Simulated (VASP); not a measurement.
# Cu12S in VASP: single point with PBE

Aim: the single point of Cu12S with PBE.

Everything below comes from runs of VASP 6.6.1. Logs are shortened: lines on timing, memory, paths and dates and some standing lists are left out, and cuts for length are marked.

## (1) The cell of the first run

The cell holds a slab with vacuum, 13 atoms: a = 5.132 Å, b = 5.132 Å, c = 19.028 Å, α = 90.00°, β = 90.00°, γ = 90.00°.

## (2) Single point, PBE

INCAR reads:

```
SYSTEM = Cu12S
PREC = Accurate ; ENCUT = 520
EDIFF = 1E-6 ; ISMEAR = 0
SIGMA = 0.1 ; LREAL = .FALSE.
LASPH = .TRUE. ; NELM = 100
ALGO = Normal ; ISIF = 2
LWAVE = .FALSE. ; LCHARG = .FALSE.
LDIPOL = .TRUE. ; IDIPOL = 3
DIPOL = 0.5 0.5 0.317 ; GGA = PE
NBANDS = 81
```

KPOINTS reads:

```
regular mesh
0
G
  5 5 1
  0 0 0
```

POSCAR reads:

```
Cu12S
1.0
    5.1319544654      0.0000000000      0.0000000000
    0.0000000000      5.1319544654      0.0000000000
    0.0000000000      0.0000000000     19.0279314150
Cu S
12 1
Direct
    0.2500000000      0.2500000000      0.2102172807
    0.2500000000      0.7500000000      0.2102172807
    0.7500000000      0.2500000000      0.2102172807
    0.7500000000      0.7500000000      0.2102172807
    0.0000000000      0.0000000000      0.3029241254
    0.0000000000      0.5000000000      0.3029241254
    0.5000000000      0.0000000000      0.3029241254
    0.5000000000      0.5000000000      0.3029241254
    0.2500000000      0.2500000000      0.3956253179
    0.2500000000      0.7500000000      0.3956253179
    0.7500000000      0.2500000000      0.3956253179
    0.7500000000      0.7500000000      0.3956253179
    0.3333333333      0.5000000000      0.4835070027
```

Potentials or basis: VASP PAW PBE potentials, release 64 (Cu, S).

Run with:

```sh
cat potpaw_PBE.64/Cu/POTCAR potpaw_PBE.64/S/POTCAR > POTCAR
mpirun -np 1 vasp_std > vasp.out
```

OUTCAR:

```text
SYSTEM = Cu12S
   PREC = Accurate
   ENCUT = 520
   EDIFF = 1E-6
   ISMEAR = 0
   LREAL = .FALSE.
   LASPH = .TRUE.
   NELM = 100
   ISIF = 2
   GGA = PE

 ion  position               nearest neighbor table
   1  0.250  0.250  0.210-   5 2.53   6 2.53   7 2.53   8 2.53   2 2.57   3 2.57   2 2.57   3 2.57

   2  0.250  0.750  0.210-   5 2.53   6 2.53   7 2.53   8 2.53   1 2.57   4 2.57   1 2.57   4 2.57

   3  0.750  0.250  0.210-   5 2.53   6 2.53   7 2.53   8 2.53   1 2.57   4 2.57   4 2.57   1 2.57
[... 4 lines left out ...]
                             6 2.57   7 2.57   6 2.57   7 2.57
   6  0.000  0.500  0.303-   9 2.53  10 2.53  11 2.53  12 2.53   1 2.53   2 2.53   3 2.53   4 2.53
                             5 2.57   8 2.57   5 2.57   8 2.57
   7  0.500  0.000  0.303-   9 2.53  10 2.53  11 2.53  12 2.53   1 2.53   2 2.53   3 2.53   4 2.53
                             5 2.57   8 2.57   8 2.57   5 2.57
   8  0.500  0.500  0.303-   9 2.53  10 2.53  11 2.53  12 2.53   1 2.53   2 2.53   3 2.53   4 2.53
                             6 2.57   7 2.57   7 2.57   6 2.57
   9  0.250  0.250  0.396-  13 2.15   6 2.53   7 2.53   8 2.53   5 2.53  11 2.57  10 2.57  10 2.57
                            11 2.57
  10  0.250  0.750  0.396-  13 2.15   6 2.53   7 2.53   8 2.53   5 2.53  12 2.57   9 2.57   9 2.57
                            12 2.57
  11  0.750  0.250  0.396-   5 2.53   6 2.53   7 2.53   8 2.53   9 2.57  12 2.57  12 2.57   9 2.57

  12  0.750  0.750  0.396-   5 2.53   6 2.53   7 2.53   8 2.53  10 2.57  11 2.57  11 2.57  10 2.57

  13  0.333  0.500  0.484-   9 2.15  10 2.15

  LATTYP: Found a simple tetragonal cell.
 ALAT       =     5.1319544654
 C/A-ratio  =     3.7077358233

  Lattice vectors:

 A1 = (   5.1319544654,   0.0000000000,   0.0000000000)
 A2 = (   0.0000000000,   5.1319544654,   0.0000000000)
 A3 = (   0.0000000000,   0.0000000000,  19.0279314150)

Analysis of symmetry for initial positions (statically):
=====================================================================
 Subroutine PRICEL returns:
 Original cell was already a primitive cell.

 Routine SETGRP: Setting up the symmetry group for a
 simple tetragonal supercell.

 Subroutine GETGRP returns: Found  2 space group operations
 (whereof  2 operations were pure point group operations)
 out of a pool of 16 trial point group operations.

The static configuration has the point symmetry C_1h.

Analysis of symmetry for dynamics (positions and initial velocities):
=====================================================================
 Subroutine PRICEL returns:
 Original cell was already a primitive cell.

 Routine SETGRP: Setting up the symmetry group for a
 simple tetragonal supercell.

 Subroutine GETGRP returns: Found  2 space group operations
 (whereof  2 operations were pure point group operations)
 out of a pool of 16 trial point group operations.

The dynamic configuration has the point symmetry C_1h.

 Subroutine INISYM returns: Found  2 space group operations
 (whereof  2 operations are pure point group operations),
 and found     1 'primitive' translations

----------------------------------------------------------------------------------------

                                     Primitive cell

  volume of cell :     501.1378

  direct lattice vectors                    reciprocal lattice vectors
     5.131954465  0.000000000  0.000000000     0.194857536  0.000000000  0.000000000
     0.000000000  5.131954465  0.000000000     0.000000000  0.194857536  0.000000000
     0.000000000  0.000000000 19.027931415     0.000000000  0.000000000  0.052554320

  length of vectors
     5.131954465  5.131954465 19.027931415     0.194857536  0.194857536  0.052554320

  position of ions in fractional coordinates (direct lattice)
     0.250000000  0.250000000  0.210217281
     0.250000000  0.750000000  0.210217281
     0.750000000  0.250000000  0.210217281
     0.750000000  0.750000000  0.210217281
     0.000000000  0.000000000  0.302924125
     0.000000000  0.500000000  0.302924125
     0.500000000  0.000000000  0.302924125
     0.500000000  0.500000000  0.302924125
     0.250000000  0.250000000  0.395625318
[... 35 lines left out ...]

  Length of vectors
     0.038971507  0.038971507  0.052554320

  Shift w.r.t. Gamma in fractional coordinates (k-lattice)
     0.000000000  0.000000000  0.000000000

 Subroutine IBZKPT returns following result:
 ===========================================

 Found      9 irreducible k-points:

 Following reciprocal coordinates:
            Coordinates               Weight
  0.000000  0.000000  0.000000      1.000000
  0.200000  0.000000  0.000000      2.000000
  0.000000  0.200000  0.000000      2.000000
  0.400000  0.000000  0.000000      2.000000
  0.000000  0.400000  0.000000      2.000000
  0.200000  0.200000  0.000000      4.000000
  0.400000  0.200000  0.000000      4.000000
 -0.200000  0.400000  0.000000      4.000000
  0.400000  0.400000  0.000000      4.000000
   k-points           NKPTS =      9   k-points in BZ     NKDIM =      9   number of bands    NBANDS=     81
   number of dos      NEDOS =    301   number of ions     NIONS =     13
   total plane-waves  NPLWV = 230400
   dimension x,y,z NGX =    40 NGY =   40 NGZ =  144
   dimension x,y,z NGXF=    80 NGYF=   80 NGZF=  288
   ions per type =              12   1
   NGX,Y,Z   is equivalent  to a cutoff of  12.96, 12.96, 12.58 a.u.
   NGXF,Y,Z  is equivalent  to a cutoff of  25.92, 25.92, 25.16 a.u.
 SYSTEM =  Cu12S
   PREC   = accura    normal or accurate (medium, high low for compatibility)
   ISTART =      0    job   : 0-new  1-cont  2-samecut
   ICHARG =      2    charge: 1-file 2-atom 10-const
   ISPIN  =      1    spin polarized calculation?
   LNONCOLLINEAR =      F non collinear calculations
   LSORBIT =      F    spin-orbit coupling
   LASPH  =      T    aspherical Exc in radial PAW
   ENCUT  =  520.0 eV  38.22 Ry    6.18 a.u.   9.54  9.54 35.38*2*pi/ulx,y,z
   NELM   =    100;   NELMIN=  2; NELMDL= -5     # of ELM steps
   EDIFF  = 0.1E-05   stopping-criterion for ELM
   LREAL  =      F    real-space projection
   EDIFFG = 0.1E-04   stopping-criterion for IOM
   NSW    =      0    number of steps for IOM
   IBRION =     -1    ionic relax: 0-MD 1-quasi-New 2-CG
   NFREE  =      0    steps in history (QN), initial steepest desc. (CG)
   ISIF   =      2    stress and relaxation
   ISYM   =      2    0-nonsym 1-usesym 2-fastsym
   POTIM  = 0.5000    time-step for ionic-motion
   TEBEG  =    0.0;   TEEND  =   0.0 temperature during run
   PSTRESS=    0.0 pullay stress
   NELECT =     138.0000    total number of electrons
   NUPDOWN=      -1.0000    fix difference up-down
   EMIN   =  10.00;   EMAX   =-10.00  energy-range for DOS
   EFERMI =   0.00;   METHOD = LEGACY
   ISMEAR =     0;   SIGMA  =   0.10  broadening in eV -4-tet -1-fermi 0-gaus
   EFERMI_NEDOS =   21; number of points for ismear=-14 and -15
   IALGO  =     38    algorithm
   IMIX   =      4    mixing-type and parameters
     AMIX     =   0.40;   BMIX     =  1.00
     AMIX_MAG =   1.60;   BMIX_MAG =  1.00
  volume/ion in A,a.u.               =      38.55       260.14
  Fermi-wavevector in a.u.,A,eV,Ry     =   1.065080  2.012709 15.434380  1.134395
  Thomas-Fermi vector in A             =   2.200620
   LORBIT       =      0    0 simple, 1 ext, 2 COOP (PROOUT), +10 PAW based schemes
   GGA     = PE    functional components
   LHFCALC =     F    Hartree Fock is set to
   AEXX    =    0.0000 exact exchange contribution
   IVDW    =     0    specifies the selected vdW correction
   LEPSILON=     F    determine dielectric tensor
   LRPA    =     F    only Hartree local field effects (RPA)
 non-spin polarized calculation
 Gauss-broadening in eV      SIGMA  =   0.10
  energy-cutoff  :      520.00
  volume of cell :      501.14
 maximum number of plane-waves:     13595
 NGX is ok and might be reduce to    40

 dipolmoment           0.000000      0.000000     -0.084793 electrons x Angstroem

 number of electron     137.9999785 magnetization

 dipolmoment           0.000000      0.000000      0.147060 electrons x Angstroem

 Free energy of the ion-electron system (eV)
  ---------------------------------------------------
  ext. energy  EPLUGINS =         0.00000000
  ---------------------------------------------------
  free energy    TOTEN  =       -44.99025709 eV

  energy without entropy =      -44.94140649  energy(sigma->0) =      -44.96583179

 E-fermi :  -1.0197     XC(G=0):  -4.9443

 val. band max:       -1.0281883339   @ k =   0.2000   0.0000   0.0000
 cond. band min:      -0.9946816336   @ k =   0.2000   0.2000   0.0000
 fundamental gap:      0.0335067003
 Fermi energy:        -1.0196892090

 k-point     1 :       0.0000    0.0000    0.0000
  band No.  band energies     occupation
      1     -13.5047      2.00000
      2      -9.3687      2.00000
      3      -6.8382      2.00000
      4      -5.9539      2.00000
      5      -5.9301      2.00000
      6      -5.7930      2.00000
[... 745 lines left out ...]
     80       4.7445      0.00000
     81       4.9246      0.00000

------------------------ aborting loop because EDIFF is reached ----------------------------------------

 vacuum level on the upper side and lower side of the slab       (xc-potential included)         0.371        -0.530

  FORCE on cell =-STRESS in cart. coord.  units (eV):
  Direction    XX          YY          ZZ          XY          YZ          ZX
  --------------------------------------------------------------------------------------
  -------------------------------------------------------------------------------------
  Total       -4.2090429     -1.1666660      1.5007294      0.0000000      0.0000000      1.0320125
  in kB      -13.4566442     -3.7299239      4.7979511      0.0000000      0.0000000      3.2994259
  external PRESSURE =      -4.1295390 kB  Pullay stress =       0.0000000 kB

 VOLUME and BASIS-vectors are now :
 -----------------------------------------------------------------------------
  energy-cutoff  :      520.00
  volume of cell :      501.14
      direct lattice vectors                 reciprocal lattice vectors
     5.131954465  0.000000000  0.000000000     0.194857536  0.000000000  0.000000000
     0.000000000  5.131954465  0.000000000     0.000000000  0.194857536  0.000000000
     0.000000000  0.000000000 19.027931415     0.000000000  0.000000000  0.052554320

 POSITION                                       TOTAL-FORCE (eV/Angst)
 -----------------------------------------------------------------------------------
      1.28299      1.28299      4.00000         0.011906      0.028197     -0.015461
      1.28299      3.84897      4.00000         0.011906     -0.028197     -0.015461
      3.84897      1.28299      4.00000        -0.014916     -0.015290     -0.032559
      3.84897      3.84897      4.00000        -0.014916      0.015290     -0.032559
      0.00000      0.00000      5.76402         0.022572      0.000000      0.049286
      0.00000      2.56598      5.76402        -0.082133      0.000000     -0.234250
      2.56598      0.00000      5.76402        -0.011312      0.000000     -0.125456
      2.56598      2.56598      5.76402         0.108013      0.000000     -0.392102
      1.28299      1.28299      7.52793        -0.196318     -0.571061      0.139540
      1.28299      3.84897      7.52793        -0.196318      0.571061      0.139540
      3.84897      1.28299      7.52793        -0.141112      0.018108      0.253943
      3.84897      3.84897      7.52793        -0.141112     -0.018108      0.253943
      1.71065      2.56598      9.20014         0.643741      0.000000      0.011597
 -----------------------------------------------------------------------------------
    total drift:                               -0.000206     -0.000000      0.000069

  FREE ENERGIE OF THE ION-ELECTRON SYSTEM (eV)
  ---------------------------------------------------
  free  energy   TOTEN  =       -44.9902570857 eV

  energy  without entropy=      -44.9414064924  energy(sigma->0) =      -44.96583179

 vacuum level on the upper side and lower side of the slab         4.441         3.506
```

Wall time 22 min (1 thread of Intel Xeon Platinum 8275CL at 3.00GHz (Skylake/Cascade Lake), shared host); peak memory 0.67 GiB.

Results:

```yaml
Free_energy: -44.9903 eV
Largest_force: 0.644 eV/Å
Band_gap_on_the_k_mesh: zero (bands 69 and 70 overlap by 0.59 eV)
```

Forces in eV/Å, atoms in the order of the input:
```
Cu   0.012  0.028 -0.015
Cu   0.012 -0.028 -0.015
Cu  -0.015 -0.015 -0.033
Cu  -0.015  0.015 -0.033
Cu   0.023  0.000  0.049
Cu  -0.082  0.000 -0.234
Cu  -0.011  0.000 -0.125
Cu   0.108  0.000 -0.392
Cu  -0.196 -0.571  0.140
Cu  -0.196  0.571  0.140
Cu  -0.141  0.018  0.254
Cu  -0.141 -0.018  0.254
S    0.644  0.000  0.012
```

Levels at points of the mesh, in eV from the Fermi level:
| k point | band 65 | band 66 | band 67 | band 68 | band 69 | band 70 | band 71 | band 72 | band 73 | band 74 |
| --- | --- | --- | --- | --- | --- | --- | --- | --- | --- | --- |
| (0.00, 0.00, 0.00) | -1.15 | -0.87 | -0.53 | -0.28 | -0.27 | -0.09 | -0.08 | 0.45 | 1.13 | 2.19 |

With open d or f shells a metallic result of PBE can be an artefact of self-interaction; +U or a hybrid may open a gap.

The gap in the log of VASP goes by the Fermi energy; the results here count the filled bands.